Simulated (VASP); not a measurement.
NbB5: relaxation of cell and atoms with PBE

Crystal: NbB5.

```xyz
6
Lattice="4.2935 0.0000 0.0000 -2.1468 3.7183 0.0000 0.0000 0.0000 3.5753" Properties=species:S:1:pos:R:3 pbc="T T T"
Nb    0.0000    0.0000    0.0000
B     1.8705    0.0000    1.7877
B     2.1468    1.2394    0.0000
B     0.0000    2.4789    0.0000
B     1.2115    2.0984    1.7877
B    -0.9353    1.6199    1.7877
```

| Item | Value |
| --- | --- |
| Program | VASP 6.6.1 |
| Task | relaxation of cell and atoms |
| Functional | PBE |
| Potentials or basis | VASP PAW PBE potentials, release 64 (Nb_sv, B) |
| Cutoff | 500 eV |
| k mesh | 6 × 6 × 6 |
| Occupations | gaussian, width 0.1 eV |
| Spin | no spin polarisation |
| Dipole correction | no |
| Further INCAR settings | ALGO = Normal; EDIFF = 1e-07; IBRION = 2; EDIFFG = -0.04; NSW = 90; ISIF = 3 |

```yaml
Relaxed_volume: 7.56 Å³/atom
Relaxed_cell: a = 4.221 Å, b = 4.221 Å, c = 2.942 Å, α = 90.00°, β = 90.00°, γ = 120.00°
Space_group_after_relaxing_to_0.1_Å: P6/mmm (No. 191)
Energy_gained_by_relaxing: 479.9 meV/atom
Ionic_steps: 14
Pressure_after_relaxing: 0.0 GPa
Band_gap_on_the_k_mesh: zero (bands 14 and 15 overlap by 1.29 eV)
```

Step by step:
| step | energy change (eV) | largest force (eV/Å) | pressure (GPa) | volume (Å³) |
| --- | --- | --- | --- | --- |
| 1 | 0.0000 | 0.4969 | -34.59 | 57.08 |
| 2 | -2.0040 | 1.0749 | 31.70 | 41.59 |
| 3 | -2.1526 | 0.9293 | 10.96 | 44.18 |
| 4 | -2.5198 | 0.5133 | 20.12 | 43.12 |
| 5 | -2.6433 | 0.6071 | 15.96 | 43.50 |
| 6 | -2.7337 | 0.2350 | -9.84 | 47.68 |
| 7 | -2.7814 | 0.3552 | -1.23 | 46.06 |
| 8 | -2.7984 | 0.3137 | -1.03 | 45.95 |
| 9 | -2.8363 | 0.2174 | -0.19 | 45.60 |
| 10 | -2.8644 | 0.0634 | 2.73 | 44.91 |
| 11 | -2.8758 | 0.0281 | 1.00 | 45.19 |
| 12 | -2.8790 | 0.0013 | -0.49 | 45.46 |
| 13 | -2.8790 | 0.0024 | -0.43 | 45.45 |
| 14 | -2.8792 | 0.0017 | 0.03 | 45.38 |

Final structure:
```xyz
6
Lattice="4.2206 0.0000 0.0000 -2.1103 3.6551 0.0000 0.0000 0.0000 2.9415" Properties=species:S:1:pos:R:3 pbc="T T T"
Nb    0.0000    0.0000    0.0000
B    -0.0012    3.6551    1.4708
B     2.1103    1.2184    0.0000
B     0.0000    2.4368    0.0000
B     1.0558    1.8286    1.4708
B     3.1661    1.8265    1.4708
```

Levels at points of the mesh, in eV from the Fermi level:
```tsv
k point	band 11	band 12	band 13	band 14	band 15	band 16	band 17	band 18
(0.00, 0.00, 0.00)	-5.63	-4.56	0.74	0.74	1.46	2.38	2.38	3.08
(0.50, 0.00, 0.00)	-4.00	-3.03	-1.95	-0.57	-0.55	0.57	2.37	2.93
(0.00, 0.00, 0.50)	-6.66	-3.64	-3.06	-3.06	1.02	1.02	3.68	4.12
(0.50, 0.00, 0.50)	-5.54	-3.34	-2.07	-1.15	0.81	2.05	2.32	3.42
```

It took 9.3 min on 1 thread of Intel(R) Xeon(R) Processor (Emerald Rapids), with other jobs on the host, peak memory 0.19 GiB.

Caveat: the volume moved by over 15 % at a fixed basis, so the end points are rough.
